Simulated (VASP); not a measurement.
# FeC2S2N2 (C2/m) in VASP: settings compared, part 2 of 2

VASP 6.6.1. Earlier steps stand in the parts before.

**3. Electric field gradients, PBE+U, collinear spin, ferromagnetic start**

Input file INCAR:

```
SYSTEM = FeC2S2N2
ALGO     = Normal         ! electronic algorithm
EDIFF    = 1E-8           ! SCF threshold, eV
ENCUT    = 520            ! plane-wave cutoff, eV
GGA      = PE             ! functional
ISIF     = 2              ! what is computed and relaxed
ISMEAR   = -1             ! smearing method
ISPIN    = 2              ! spin polarisation
KPAR     = 4            
LASPH    = .TRUE.         ! aspherical terms in the spheres
LCHARG   = .FALSE.        ! write CHGCAR
LDAU     = .TRUE.         ! DFT+U
LDAUJ    = 0 0 0 0      
LDAUL    = 2 -1 -1 -1     ! shell
LDAUPRINT= 1            
LDAUTYPE = 2            
LDAUU    = 4 0 0 0        ! U, eV
LEFG     = .TRUE.       
LMAXMIX  = 4              ! l up to which the mixer works
LORBIT   = 11             ! projections on sites
LREAL    = .FALSE.        ! projectors in reciprocal space
LWAVE    = .FALSE.        ! write WAVECAR
MAGMOM   = 4 0 0 0 0 0 0  ! initial moments
NBANDS   = 32             ! bands
NELM     = 150            ! most SCF steps
PREC     = Accurate       ! precision mode
SIGMA    = 0.05           ! smearing width, eV
```

Input file KPOINTS:

```
k-points
0
G
  9 9 6
  0 0 0
```

Input file POSCAR:

```
FeC2S2N2
1.0
    5.3150000000     -1.8710000000      0.0000000000
    5.3150000000      1.8710000000      0.0000000000
   -1.6003500000      0.0000000000      5.9567700000
Fe C S N
1 2 2 2
Direct
    0.0000000000      0.0000000000      0.0000000000
    0.7635579024      0.7635579024      0.2141806901
    0.2364420976      0.2364420976      0.7858193099
    0.6203328011      0.6203328011      0.2690814221
    0.3796671989      0.3796671989      0.7309185779
    0.8646510037      0.8646510037      0.1687189127
    0.1353489963      0.1353489963      0.8312810873
```

Potentials or basis: VASP PAW PBE potentials, release 64 (Fe, C, S, N).

The run is started by

```
> cat potpaw_PBE.64/Fe/POTCAR potpaw_PBE.64/C/POTCAR potpaw_PBE.64/S/POTCAR potpaw_PBE.64/N/POTCAR > POTCAR
> mpirun -np 4 vasp_std > vasp.out
```

OUTCAR:

```text
SYSTEM = FeC2S2N2
   EDIFF = 1E-8
   ENCUT = 520
   GGA = PE
   ISIF = 2
   ISMEAR = -1
   ISPIN = 2
   LASPH = .TRUE.
   LORBIT = 11
   LREAL = .FALSE.
   NELM = 150
   PREC = Accurate

 ion  position               nearest neighbor table
   1  0.000  0.000  0.000-   6 1.98   7 1.98   4 2.61   4 2.61   5 2.61   5 2.61
   2  0.764  0.764  0.214-   6 1.18   4 1.64
   3  0.236  0.236  0.786-   7 1.18   5 1.64
   4  0.620  0.620  0.269-   2 1.64   1 2.61   1 2.61
   5  0.380  0.380  0.731-   3 1.64   1 2.61   1 2.61
   6  0.865  0.865  0.169-   2 1.18   1 1.98
   7  0.135  0.135  0.831-   3 1.18   1 1.98

  LATTYP: Found a base centered monoclinic cell.
 ALAT       =    10.6300000000
 B/A-ratio  =     0.3520225776
 C/A-ratio  =     0.5802446286
 COS(beta)  =    -0.2594600998

  Lattice vectors:

 A1 = (   5.3150000000,  -1.8710000000,   0.0000000000)
 A2 = (   5.3150000000,   1.8710000000,   0.0000000000)
 A3 = (  -1.6003500000,   0.0000000000,   5.9567700000)

Analysis of symmetry for initial positions (statically):
=====================================================================
 Subroutine PRICEL returns:
 Original cell was already a primitive cell.

 Routine SETGRP: Setting up the symmetry group for a
 base centered monoclinic supercell.

 Subroutine GETGRP returns: Found  4 space group operations
 (whereof  4 operations were pure point group operations)
 out of a pool of  4 trial point group operations.

The static configuration has the point symmetry C_2h.

Analysis of symmetry for dynamics (positions and initial velocities):
=====================================================================
 Subroutine PRICEL returns:
 Original cell was already a primitive cell.

 Routine SETGRP: Setting up the symmetry group for a
 base centered monoclinic supercell.
[... 1889 lines left out ...]
      8.92123      0.00000      1.00502        -0.617483      0.000000      0.393536
      0.10842      0.00000      4.95175         0.617483      0.000000     -0.393536
 -----------------------------------------------------------------------------------
    total drift:                                0.000000     -0.000000      0.000000

  FREE ENERGIE OF THE ION-ELECTRON SYSTEM (eV)
  ---------------------------------------------------
  free  energy   TOTEN  =       -48.6514552278 eV

  energy  without entropy=      -48.6514552276  energy(sigma->0) =      -48.65145523

 Electric field gradients (V/A^2)
---------------------------------------------------------------------
 ion       V_xx      V_yy      V_zz      V_xy      V_xz      V_yz
---------------------------------------------------------------------
   1     -85.186   -48.341   133.527    -0.000   209.803    -0.000
   2     -38.633    17.745    20.888     0.000    15.790    -0.000
   3     -38.633    17.745    20.888    -0.000    15.790     0.000
   4     199.311   -94.662  -104.649    -0.000   -31.441    -0.000
   5     199.311   -94.662  -104.649    -0.000   -31.441     0.000
   6     -39.840    23.465    16.376    -0.000     9.601    -0.000
   7     -39.840    23.465    16.376     0.000     9.601    -0.000
---------------------------------------------------------------------

 Electric field gradients after diagonalization (V/A^2)
 (convention: |V_zz| > |V_xx| > |V_yy|)
----------------------------------------------------------------------
 ion       V_xx      V_yy      V_zz     asymmetry (V_yy - V_xx)/ V_zz
----------------------------------------------------------------------
   1    -212.422   -48.341   260.763       0.629
   2      24.817    17.745   -42.562       0.166
   3      24.817    17.745   -42.562       0.166
   4    -107.867   -94.662   202.529       0.065
   5    -107.867   -94.662   202.529       0.065
   6      23.465    17.970   -41.435       0.133
   7      23.465    17.970   -41.435       0.133
----------------------------------------------------------------------

           NMR quadrupolar parameters

 Cq : quadrupolar parameter    Cq=e*Q*V_zz/h
 eta: asymmetry parameters     (V_yy - V_xx)/ V_zz
 Q  : nuclear electric quadrupole moment in mb (millibarn)
----------------------------------------------------------------------
 ion       Cq(MHz)       eta       Q (mb)
----------------------------------------------------------------------
   1       0.631       0.629       1.000
   2      -0.103       0.166       1.000
   3      -0.103       0.166       1.000
   4       0.490       0.065       1.000
   5       0.490       0.065       1.000
   6      -0.100       0.133       1.000
   7      -0.100       0.133       1.000
----------------------------------------------------------------------

 total charge

# of ion       s       p       d       tot
------------------------------------------
    1        0.323   0.402   6.072   6.797
    2        0.918   1.727   0.000   2.645
    3        0.918   1.727   0.000   2.645
    4        1.343   2.415   0.000   3.758
    5        1.343   2.415   0.000   3.758
    6        1.293   2.595   0.000   3.888
    7        1.293   2.595   0.000   3.888
--------------------------------------------------
tot          7.431  13.877   6.072  27.380

 magnetization (x)

# of ion       s       p       d       tot
------------------------------------------
    1        0.029   0.021   3.603   3.653
    2        0.002   0.003   0.000   0.006
    3        0.002   0.003   0.000   0.006
    4        0.008   0.051   0.000   0.059
    5        0.008   0.051   0.000   0.059
    6        0.006   0.026   0.000   0.032
    7        0.006   0.026   0.000   0.032
--------------------------------------------------
tot          0.061   0.182   3.603   3.847
```

stdout:

```text
POSCAR found type information on POSCAR FeC S N
 POSCAR found :  4 types and       7 ions
 scaLAPACK will be used
 LDA part: xc-table for (Slater+PW92), standard interpolation
 POSCAR, INCAR and KPOINTS ok, starting setup
 FFT: planning ... GRIDC
 FFT: planning ... GRID_SOFT
 FFT: planning ... GRID
 WAVECAR not read
 entering main loop
ion   1

ion   2

ion   3

ion   4

ion   5

ion   6

ion   7
```

It took 7.2 min on 4 MPI ranks of Intel Xeon 6975P-C (Granite Rapids), shared host; peak memory 0.93 GiB.

Results:

| Item | Value |
| --- | --- |
| Free energy | -48.6515 eV |
| Pressure | 2.5 GPa |
| Largest force | 0.732 eV/Å |
| Band gap on the k mesh | 2.06 eV |
| Net moment | 4.00 μB per cell |
| Site moments | Fe +3.65; C +0.01; S +0.06; N +0.03 μB |
| Largest electric field gradient by atom | Fe +260.8; C -42.6; S +202.5; N -41.4 V/Å² |
| Valence electrons inside the program's atomic spheres | Fe 6.80; C 2.65; S 3.76; N 3.89 |

Forces in eV/Å, atoms in the order of the input:
```
Fe   0.000  0.000  0.000
C    0.058  0.000 -0.099
C   -0.058  0.000  0.099
S    0.125  0.000  0.190
S   -0.125  0.000 -0.190
N   -0.617  0.000  0.394
N    0.617  0.000 -0.394
```

Electric field gradients, principal values (V/Å²):
```
atom    least    middle  greatest (by size)
1 Fe  -48.341  -212.422             260.763
 2 C   17.745    24.817             -42.562
 3 C   17.745    24.817             -42.562
 4 S  -94.662  -107.867             202.529
 5 S  -94.662  -107.867             202.529
 6 N   17.970    23.465             -41.435
 7 N   17.970    23.465             -41.435
```

Eigenvalues of the final occupation matrices:
| site | spin | trace | eigenvalues |
| --- | --- | --- | --- |
| site 1 d | 1 | 4.85 | 0.94 0.95 0.96 0.98 1.01 |
| site 1 d | 2 | 1.24 | 0.02 0.03 0.13 0.17 0.90 |

Caveat: without QUAD_EFG the Cq values of the log hold for a quadrupole moment of 1 mb, not for the nuclei; a cell with one magnetic atom can't hold antiferromagnetic order, which such compounds often take. The state reached can hang on the start; a lower one may exist.
